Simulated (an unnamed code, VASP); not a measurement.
**Two plane-wave programs on Y**

INCAR

```
SYSTEM = Y
PREC     = Accurate       ! precision mode
ENCUT    = 520            ! plane-wave cutoff, eV
EDIFF    = 1E-6           ! SCF threshold, eV
ISMEAR   = 0              ! smearing method
SIGMA    = 0.15           ! smearing width, eV
LREAL    = .FALSE.        ! projectors in reciprocal space
LASPH    = .TRUE.         ! aspherical terms in the spheres
NELM     = 100            ! most SCF steps
ALGO     = Normal         ! electronic algorithm
ISIF     = 2              ! what is computed and relaxed
LWAVE    = .FALSE.        ! write WAVECAR
LCHARG   = .TRUE.         ! write CHGCAR
LELF     = .TRUE.         ! ELF
LVHAR    = .TRUE.       
NBANDS   = 12             ! bands
```

The input KPOINTS:

```
Automatic mesh
0
G
  18 18 18
  0 0 0
```

The input POSCAR:

```
Y
1.0
   -0.7856782099      2.1606150773      2.1606150773
    2.1606150773     -0.7856782099      2.1606150773
    2.1606150773      2.1606150773     -0.7856782099
Y
1
Direct
    0.0000000000      0.0000000000      0.0000000000
```

Input for the unnamed code:

```yaml
crystal:
  lattice:
    - [-0.7856782099, 2.1606150773, 2.1606150773]
    - [2.1606150773, -0.7856782099, 2.1606150773]
    - [2.1606150773, 2.1606150773, -0.7856782099]
  atoms:
    - { symbol: "Y", position: [0.0, 0.0, 0.0] }
basis:
  ecutwfc: 420
kpoints:
  mp_grid: { grid: [18, 18, 18] }
hamiltonian:
  xc: lda
scf:
  occupations: { method: gaussian, width: 0.15 }
output:
  forces: true
  stress: true
  eigenvalues: true
```

Alike in both runs: task single point; functional LDA; k mesh 18 × 18 × 18; occupations gaussian, width 0.15 eV; no spin polarisation.

```csv
,VASP,unnamed code
version,VASP 6.6.1,unnamed code
potentials or method,"VASP PAW LDA potentials, release 64 (Y_sv)","scalar-relativistic, plane waves, PAW"
plane-wave cutoff (eV),520,420
valence electrons in the cell,11,11
```

VASP gave:

| Quantity | Value |
| --- | --- |
| gap on the k mesh at the Fermi level (eV) | none |
| pressure (GPa) | 0.2 |
| traceless stress, the component that is largest in VASP (GPa) | 2.44 |

Q: What did the unnamed code give for the same quantities?

A: gap on the k mesh at the Fermi level (eV): none; pressure (GPa): 0.3; traceless stress, the component that is largest in VASP (GPa): 2.44.

LDA's correlation is that of Perdew and Zunger in VASP and of Perdew and Wang (1992) in the unnamed code. A gap of «none» marks a metal or a gap that the smearing closes.
